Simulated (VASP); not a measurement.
# Ru8N in VASP: single point with PBE+D3(BJ)

Aim: the single point of Ru8N with PBE+D3(BJ).

Everything below comes from runs of VASP 6.6.1. Logs are shortened: lines on timing, memory, paths and dates and some standing lists are left out, and cuts for length are marked.

**1. The cell of the first run**

The cell holds a slab with vacuum, 18 atoms: a = 5.395 Å, b = 5.395 Å, c = 25.038 Å, α = 90.00°, β = 90.00°, γ = 120.00°.

**2. Single point, PBE+D3(BJ)**

INCAR

```
SYSTEM = Ru8N
  ALGO = Normal
  DIPOL = 0.5 0.5 0.317
  EDIFF = 1E-6
  ENCUT = 520
  GGA = PE
  GGA_COMPAT = .FALSE.
  IDIPOL = 3
  ISIF = 2
  ISMEAR = 0
  IVDW = 12
  LASPH = .TRUE.
  LCHARG = .FALSE.
  LDIPOL = .TRUE.
  LREAL = Auto
  LWAVE = .FALSE.
  NBANDS = 148
  NELM = 120
  NELMDL = -8
  PREC = Accurate
  SIGMA = 0.1
```

KPOINTS

```
k-points
0
G
  6 6 1
  0 0 0
```

POSCAR

```
Ru8N
1.0
    5.3951895594      0.0000000000      0.0000000000
   -2.6975947797      4.6723712167      0.0000000000
    0.0000000000      0.0000000000     25.0383144398
Ru N
16 2
Direct
    0.3333333333      0.1666666667      0.1597551628
    0.3333333333      0.6666666667      0.1597551628
    0.8333333333      0.1666666667      0.1597551628
    0.8333333333      0.6666666667      0.1597551628
    0.1666666667      0.3333333333      0.2449409688
    0.1666666667      0.8333333333      0.2449409688
    0.6666666667      0.3333333333      0.2449409688
    0.6666666667      0.8333333333      0.2449409688
    0.3333333333      0.1666666667      0.3299719610
    0.3333333333      0.6666666667      0.3299719610
    0.8333333333      0.1666666667      0.3299719610
    0.8333333333      0.6666666667      0.3299719610
    0.1666666667      0.3333333333      0.4128997766
    0.1666666667      0.8333333333      0.4128997766
    0.6666666667      0.3333333333      0.4128997766
    0.6666666667      0.8333333333      0.4128997766
    0.5000000000      0.5000000000      0.5327161488
    0.5000000000      0.5000000000      0.5766488185
```

Potentials or basis: VASP PAW PBE potentials, release 64 (Ru_sv, N).

Command:

```sh
> cat potpaw_PBE.64/Ru_sv/POTCAR potpaw_PBE.64/N/POTCAR > POTCAR
> mpirun -np 1 vasp_std > vasp.out
```

OUTCAR:

```text
SYSTEM = Ru8N
   EDIFF = 1E-6
   ENCUT = 520
   GGA = PE
   ISIF = 2
   ISMEAR = 0
   IVDW = 12
   LASPH = .TRUE.
   LREAL = Auto
   NELM = 120
   NELMDL = -8
   PREC = Accurate
 IVDW          = 12

 ion  position               nearest neighbor table
   1  0.333  0.167  0.160-   5 2.64   7 2.64   6 2.64   3 2.70   3 2.70   2 2.70   2 2.70   4 2.70
                             4 2.70
   2  0.333  0.667  0.160-   6 2.64   8 2.64   5 2.64   4 2.70   4 2.70   3 2.70   1 2.70   1 2.70
                             3 2.70
   3  0.833  0.167  0.160-   7 2.64   5 2.64   8 2.64   1 2.70   1 2.70   2 2.70   4 2.70   4 2.70
                             2 2.70
   4  0.833  0.667  0.160-   8 2.64   6 2.64   7 2.64   2 2.70   2 2.70   1 2.70   3 2.70   3 2.70
                             1 2.70
   5  0.167  0.333  0.245-   9 2.64  11 2.64  10 2.64   1 2.64   3 2.64   2 2.64   7 2.70   7 2.70
                             6 2.70   6 2.70   8 2.70   8 2.70
   6  0.167  0.833  0.245-  10 2.64  12 2.64   9 2.64   2 2.64   4 2.64   1 2.64   8 2.70   8 2.70
                             7 2.70   5 2.70   5 2.70   7 2.70
   7  0.667  0.333  0.245-  11 2.64   9 2.64  12 2.64   3 2.64   1 2.64   4 2.64   5 2.70   5 2.70
                             6 2.70   8 2.70   8 2.70   6 2.70
   8  0.667  0.833  0.245-  12 2.64  10 2.64  11 2.64   4 2.64   2 2.64   3 2.64   6 2.70   6 2.70
                             5 2.70   7 2.70   7 2.70   5 2.70
   9  0.333  0.167  0.330-  13 2.60  15 2.60  14 2.60   5 2.64   7 2.64   6 2.64  11 2.70  11 2.70
                            10 2.70  10 2.70  12 2.70  12 2.70
  10  0.333  0.667  0.330-  14 2.60  16 2.60  13 2.60   6 2.64   8 2.64   5 2.64  12 2.70  12 2.70
                            11 2.70   9 2.70   9 2.70  11 2.70
  11  0.833  0.167  0.330-  15 2.60  13 2.60  16 2.60   7 2.64   5 2.64   8 2.64   9 2.70   9 2.70
                            10 2.70  12 2.70  12 2.70  10 2.70
  12  0.833  0.667  0.330-  16 2.60  14 2.60  15 2.60   8 2.64   6 2.64   7 2.64  10 2.70  10 2.70
                             9 2.70  11 2.70  11 2.70   9 2.70
  13  0.167  0.333  0.413-   9 2.60  11 2.60  10 2.60  15 2.70  15 2.70  16 2.70  14 2.70  14 2.70
                            16 2.70
  14  0.167  0.833  0.413-  10 2.60  12 2.60   9 2.60  16 2.70  16 2.70  13 2.70  13 2.70  15 2.70
                            15 2.70
  15  0.667  0.333  0.413-  11 2.60   9 2.60  12 2.60  13 2.70  13 2.70  16 2.70  16 2.70  14 2.70
                            14 2.70
  16  0.667  0.833  0.413-  12 2.60  10 2.60  11 2.60  14 2.70  14 2.70  15 2.70  15 2.70  13 2.70
                            13 2.70
  17  0.500  0.500  0.533-  18 1.10
  18  0.500  0.500  0.577-  17 1.10

  LATTYP: Found a hexagonal cell.
 ALAT       =     5.3951895594
 C/A-ratio  =     4.6408590772

  Lattice vectors:

 A1 = (   5.3951895594,   0.0000000000,   0.0000000000)
 A2 = (  -2.6975947797,   4.6723712167,   0.0000000000)
 A3 = (   0.0000000000,   0.0000000000,  25.0383144398)

Analysis of symmetry for initial positions (statically):
=====================================================================
 Subroutine PRICEL returns:
 Original cell was already a primitive cell.

 Routine SETGRP: Setting up the symmetry group for a
 hexagonal supercell.

 Subroutine GETGRP returns: Found  6 space group operations
 (whereof  2 operations were pure point group operations)
 out of a pool of 24 trial point group operations.

The static configuration has the point symmetry C_1h.
 The point group associated with its full space group is C_3v.

Analysis of symmetry for dynamics (positions and initial velocities):
=====================================================================
 Subroutine PRICEL returns:
 Original cell was already a primitive cell.

 Routine SETGRP: Setting up the symmetry group for a
 hexagonal supercell.

 Subroutine GETGRP returns: Found  6 space group operations
 (whereof  2 operations were pure point group operations)
 out of a pool of 24 trial point group operations.

The dynamic configuration has the point symmetry C_1h.
 The point group associated with its full space group is C_3v.

 Subroutine INISYM returns: Found  6 space group operations
 (whereof  2 operations are pure point group operations),
 and found     1 'primitive' translations

----------------------------------------------------------------------------------------

                                     Primitive cell

  volume of cell :     631.1741

  direct lattice vectors                    reciprocal lattice vectors
     5.395189559  0.000000000  0.000000000     0.185350299  0.107012045  0.000000000
    -2.697594780  4.672371217  0.000000000     0.000000000  0.214024090  0.000000000
     0.000000000  0.000000000 25.038314440     0.000000000  0.000000000  0.039938791

  length of vectors
     5.395189559  5.395189559 25.038314440     0.214024090  0.214024090  0.039938791

  position of ions in fractional coordinates (direct lattice)
     0.333333333  0.166666667  0.159755163
     0.333333333  0.666666667  0.159755163
     0.833333333  0.166666667  0.159755163
     0.833333333  0.666666667  0.159755163
     0.166666667  0.333333333  0.244940969
     0.166666667  0.833333333  0.244940969
[... 10 lines left out ...]
     0.500000000  0.500000000  0.532716149
     0.500000000  0.500000000  0.576648818

  ion indices of the primitive-cell ions
   primitive index   ion index
                 1           1
                 2           2
                 3           3
                 4           4
                 5           5
                 6           6
[... 10 lines left out ...]
                17          17
                18          18

----------------------------------------------------------------------------------------

 KPOINTS: k-points

Automatic generation of k-mesh.
 Grid dimensions read from file:
 generate k-points for:    6    6    1

 Generating k-lattice:

  Cartesian coordinates                     Fractional coordinates (reciprocal lattice)
     0.030891717  0.017835341  0.000000000     0.166666667  0.000000000  0.000000000
     0.000000000  0.035670682  0.000000000     0.000000000  0.166666667  0.000000000
     0.000000000  0.000000000  0.039938791     0.000000000  0.000000000  1.000000000

  Length of vectors
     0.035670682  0.035670682  0.039938791

  Shift w.r.t. Gamma in fractional coordinates (k-lattice)
     0.000000000  0.000000000  0.000000000

 Subroutine IBZKPT returns following result:
 ===========================================

 Found      7 irreducible k-points:

 Following reciprocal coordinates:
            Coordinates               Weight
  0.000000  0.000000  0.000000      1.000000
  0.166667  0.000000  0.000000      6.000000
  0.333333  0.000000  0.000000      6.000000
  0.500000  0.000000  0.000000      3.000000
  0.166667  0.166667  0.000000      6.000000
  0.333333  0.166667  0.000000     12.000000
  0.333333  0.333333  0.000000      2.000000
   k-points           NKPTS =      7   k-points in BZ     NKDIM =      7   number of bands    NBANDS=    148
   number of dos      NEDOS =    301   number of ions     NIONS =     18
   total plane-waves  NPLWV = 307200
   dimension x,y,z NGX =    40 NGY =   40 NGZ =  192
   dimension x,y,z NGXF=    80 NGYF=   80 NGZF=  384
   ions per type =              16   2
   NGX,Y,Z   is equivalent  to a cutoff of  12.33, 12.33, 12.75 a.u.
   NGXF,Y,Z  is equivalent  to a cutoff of  24.65, 24.65, 25.50 a.u.
 SYSTEM =  Ru8N
   PREC   = accura    normal or accurate (medium, high low for compatibility)
   ISTART =      0    job   : 0-new  1-cont  2-samecut
   ICHARG =      2    charge: 1-file 2-atom 10-const
   ISPIN  =      1    spin polarized calculation?
   LNONCOLLINEAR =      F non collinear calculations
   LSORBIT =      F    spin-orbit coupling
   LASPH  =      T    aspherical Exc in radial PAW
   ENCUT  =  520.0 eV  38.22 Ry    6.18 a.u.  10.03 10.03 46.55*2*pi/ulx,y,z
   NELM   =    120;   NELMIN=  2; NELMDL= -8     # of ELM steps
   EDIFF  = 0.1E-05   stopping-criterion for ELM
   LREAL  =      T    real-space projection
   EDIFFG = 0.1E-04   stopping-criterion for IOM
   NSW    =      0    number of steps for IOM
   IBRION =     -1    ionic relax: 0-MD 1-quasi-New 2-CG
   NFREE  =      0    steps in history (QN), initial steepest desc. (CG)
   ISIF   =      2    stress and relaxation
   ISYM   =      2    0-nonsym 1-usesym 2-fastsym
   POTIM  = 0.5000    time-step for ionic-motion
   TEBEG  =    0.0;   TEEND  =   0.0 temperature during run
   PSTRESS=    0.0 pullay stress
   NELECT =     266.0000    total number of electrons
   NUPDOWN=      -1.0000    fix difference up-down
   EMIN   =  10.00;   EMAX   =-10.00  energy-range for DOS
   EFERMI =   0.00;   METHOD = LEGACY
   ISMEAR =     0;   SIGMA  =   0.10  broadening in eV -4-tet -1-fermi 0-gaus
   EFERMI_NEDOS =   21; number of points for ismear=-14 and -15
   IALGO  =     38    algorithm
   IMIX   =      4    mixing-type and parameters
     AMIX     =   0.40;   BMIX     =  1.00
     AMIX_MAG =   1.60;   BMIX_MAG =  1.00
  volume/ion in A,a.u.               =      35.07       236.63
  Fermi-wavevector in a.u.,A,eV,Ry     =   1.227399  2.319447 20.497280  1.506508
  Thomas-Fermi vector in A             =   2.362364
   LORBIT       =      0    0 simple, 1 ext, 2 COOP (PROOUT), +10 PAW based schemes
   GGA     = PE    functional components
   LHFCALC =     F    Hartree Fock is set to
   AEXX    =    0.0000 exact exchange contribution
   IVDW    =    12    specifies the selected vdW correction
   LEPSILON=     F    determine dielectric tensor
   LRPA    =     F    only Hartree local field effects (RPA)
 non-spin polarized calculation
 Gauss-broadening in eV      SIGMA  =   0.10
  energy-cutoff  :      520.00
  volume of cell :      631.17
 maximum number of plane-waves:     17040
   NGX = 21   NGY = 21   NGZ = 93

 dipolmoment           0.000000      0.000000      0.020708 electrons x Angstroem

 number of electron     266.0000039 magnetization

 dipolmoment           0.000000      0.000000     -0.042991 electrons x Angstroem

 Free energy of the ion-electron system (eV)
  ---------------------------------------------------
  ext. energy  EPLUGINS =         0.00000000
  ---------------------------------------------------
  free energy    TOTEN  =      -156.73066893 eV

  energy without entropy =     -156.63251406  energy(sigma->0) =     -156.68159150

 E-fermi :   2.3301     XC(G=0):  -6.1743

 val. band max:        2.3140354386   @ k =   0.3333   0.1667   0.0000
 cond. band min:       2.3521737574   @ k =   0.3333   0.0000   0.0000
 fundamental gap:      0.0381383188
 Fermi energy:         2.3300599432

 k-point     1 :       0.0000    0.0000    0.0000
  band No.  band energies     occupation
      1     -70.9660      2.00000
      2     -70.8488      2.00000
      3     -70.8298      2.00000
      4     -70.8138      2.00000
      5     -70.8138      2.00000
      6     -70.7626      2.00000
[... 137 lines left out ...]
    144       3.7505      0.00000
    145       3.7551      0.00000

 k-point     2 :       0.1667    0.0000    0.0000
  band No.  band energies     occupation
      1     -70.9569      2.00000
      2     -70.8450      2.00000
      3     -70.8323      2.00000
      4     -70.8195      2.00000
      5     -70.8139      2.00000
      6     -70.7651      2.00000
[... 877 lines left out ...]
    144       3.1635      0.00000
    145       3.1893      0.00000
 [bands above 145 left out]

------------------------ aborting loop because EDIFF is reached ----------------------------------------

 vacuum level on the upper side and lower side of the slab       (xc-potential included)        -0.298         0.010

 Edisp (eV)   -7.57867

 E8    (eV) :    -3.5549

  FORCE on cell =-STRESS in cart. coord.  units (eV):
  Direction    XX          YY          ZZ          XY          YZ          ZX
  --------------------------------------------------------------------------------------
  -------------------------------------------------------------------------------------
  Total     -12.77397   -12.77397    -2.55709    -0.00000     0.00000     0.00000
  in kB     -32.42554   -32.42554    -6.49095    -0.00000     0.00000     0.00000
  external pressure =      -23.78 kB  Pullay stress =        0.00 kB

 VOLUME and BASIS-vectors are now :
 -----------------------------------------------------------------------------
  energy-cutoff  :      520.00
  volume of cell :      631.17
      direct lattice vectors                 reciprocal lattice vectors
     5.395189559  0.000000000  0.000000000     0.185350299  0.107012045  0.000000000
    -2.697594780  4.672371217  0.000000000     0.000000000  0.214024090  0.000000000
     0.000000000  0.000000000 25.038314440     0.000000000  0.000000000  0.039938791

 POSITION                                       TOTAL-FORCE (eV/Angst)
 -----------------------------------------------------------------------------------
      1.34880      0.77873      4.00000         0.000000      0.010407      0.536098
     -0.00000      3.11491      4.00000         0.009012     -0.005203      0.536098
      4.04639      0.77873      4.00000         0.000000     -0.000000      0.528264
      2.69759      3.11491      4.00000        -0.009012     -0.005203      0.536098
      0.00000      1.55746      6.13291         0.004701      0.002714     -0.524700
     -1.34880      3.89364      6.13291         0.000000      0.000000     -0.533359
[... 10 lines left out ...]
      1.34880      2.33619     13.33831         0.000000      0.000000     -2.133952
      1.34880      2.33619     14.43831         0.000000     -0.000000      2.291016
 -----------------------------------------------------------------------------------
    total drift:                                0.000000     -0.000001      0.000983

  FREE ENERGIE OF THE ION-ELECTRON SYSTEM (eV)
  ---------------------------------------------------
  free  energy   TOTEN  =      -164.3093345917 eV

  energy  without entropy=     -164.2111797207  energy(sigma->0) =     -164.26025716

 vacuum level on the upper side and lower side of the slab         6.991         7.306
```

It took 21 min on 1 thread of Intel Xeon 6975P-C (Granite Rapids), shared host; peak memory 0.86 GiB.

Results:

```
Free energy                : -164.3093 eV
Largest force              : 2.291 eV/Å
Band gap on the k mesh     : zero (bands 133 and 134 overlap by 1.25 eV)
Dispersion energy per atom : -0.421 eV
```

Forces in eV/Å, atoms in the order of the input:
```
Ru   0.000  0.010  0.536
Ru   0.009 -0.005  0.536
Ru   0.000  0.000  0.528
Ru  -0.009 -0.005  0.536
Ru   0.005  0.003 -0.525
Ru   0.000  0.000 -0.533
Ru  -0.005  0.003 -0.525
Ru   0.000 -0.005 -0.525
Ru   0.000 -0.020 -0.076
Ru  -0.017  0.010 -0.076
Ru   0.000  0.000  0.246
Ru   0.017  0.010 -0.076
Ru  -0.081 -0.047 -0.048
Ru   0.000  0.000 -0.061
Ru   0.081 -0.047 -0.048
Ru   0.000  0.093 -0.048
N    0.000  0.000 -2.134
N    0.000  0.000  2.291
```

Caveat: the standard files for N, O and F lose accuracy on very short bonds.

The gap in the log of VASP goes by the Fermi energy; the results here count the filled bands.